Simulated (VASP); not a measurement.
Here is a VASP 6.6.1 calculation.

File INCAR:

```
PREC = Accurate ; ENCUT = 520
EDIFF = 1E-6 ; ISMEAR = 0
SIGMA = 0.1 ; LREAL = Auto
LASPH = True ; NELM = 80
ALGO = Normal ; ISIF = 2
LWAVE = False ; LCHARG = False
GGA = PE ; NBANDS = 80
```

KPOINTS

```
Automatic mesh
0
Gamma
  8 8 2
```

File POSCAR:

```
SrTaO2
1.0
    3.9658862542      0.0000000000      0.0000000000
    0.0000000000      3.9658862542      0.0000000000
    0.0000000000      0.0000000000     15.8687002196
Sr Ta O
4 4 8
Direct
    0.5000000000      0.0000000000      0.5827000728
    0.5000000000      0.0000000000      0.8304546031
    0.0000000000      0.5000000000      0.4172999272
    0.0000000000      0.5000000000      0.1695453969
    0.0000000000      0.5000000000      0.7040552482
    0.0000000000      0.5000000000      0.9683764349
    0.5000000000      0.0000000000      0.2959447518
    0.5000000000      0.0000000000      0.0316235651
    0.5000000000      0.5000000000      0.6996439578
    0.0000000000      0.0000000000      0.6996439578
    0.0000000000      0.5000000000      0.8300852665
    0.0000000000      0.5000000000      0.5719163038
    0.5000000000      0.5000000000      0.3003560422
    0.0000000000      0.0000000000      0.3003560422
    0.5000000000      0.0000000000      0.1699147335
    0.5000000000      0.0000000000      0.4280836962
```

Potentials or basis: VASP PAW PBE potentials, release 64 (Sr_sv, Ta_pv, O).

The run is started by

```sh
$ cat potpaw_PBE.64/Sr_sv/POTCAR potpaw_PBE.64/Ta_pv/POTCAR potpaw_PBE.64/O/POTCAR > POTCAR
$ mpirun -np 1 vasp_std > vasp.out
```

Question: Predict the pressure.

Answer: 0.5 GPa.

Question: Estimate the largest force.

Answer: 0.077 eV/Å.

Question: Estimate the band gap on the k mesh.

Answer: Zero (bands 66 and 67 overlap by 0.70 eV).

Stress tensor (GPa, compression positive):
```
0.47 0.00 0.00
0.00 0.47 0.00
0.00 0.00 0.61
```

Caveat: spin-orbit coupling is left out, which moves the levels of the heavy elements.

Timing: the PBE single point behind this (16 atoms in its input) took 26 min of wall time on one MPI rank of Intel Xeon Platinum 8259CL (Skylake/Cascade Lake). The host was shared with other jobs, which can slow a run.
